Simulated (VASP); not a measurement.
Input of a VASP 6.6.1 run:

The input INCAR:

```
PREC     = Accurate       # precision mode
ENCUT    = 400            # plane-wave cutoff, eV
EDIFF    = 1E-6           # SCF threshold, eV
ISMEAR   = 0              # smearing method
SIGMA    = 0.1            # smearing width, eV
LREAL    = F              # projectors in reciprocal space
LASPH    = T              # aspherical terms in the spheres
NELM     = 120            # most SCF steps
ALGO     = Normal         # electronic algorithm
ISIF     = 2              # what is computed and relaxed
LWAVE    = F              # write WAVECAR
LCHARG   = F              # write CHGCAR
LDIPOL   = T            
IDIPOL   = 3            
DIPOL    = 0.5 0.5 0.294
GGA      = PE             # functional
NBANDS   = 20             # bands
GGA_COMPAT= F            
NELMDL   = -8
```

File KPOINTS:

```
Automatic mesh
0
Gamma
  6 6 1
```

The input POSCAR:

```
Y2P
1.0
    5.0804883740      0.0000002400      0.0000000000
   -2.5402443948      4.3998318755      0.0000000000
    0.0000000000      0.0000000000     23.8000000000
Y P
2 1
Direct
    0.3333333333      0.6666666667      0.2941176471
    0.6666666667      0.3333333333      0.2941176471
    0.0000000000      0.0000000000      0.2941176471
```

Potentials or basis: VASP PAW PBE potentials, release 64 (Y_sv, P).

Launch:

```console
$ cat potpaw_PBE.64/Y_sv/POTCAR potpaw_PBE.64/P/POTCAR > POTCAR
$ mpirun -np 1 vasp_std > vasp.out
```

(1) What does it give for the band gap on the k mesh?

Answers

(1) zero (an odd number of electrons rules out a gap without spin polarisation).

The PBE single point behind this (3 atoms in its input) took 2.7 min on one MPI rank of Intel Xeon 8481C. The host was shared, so the time is rough.
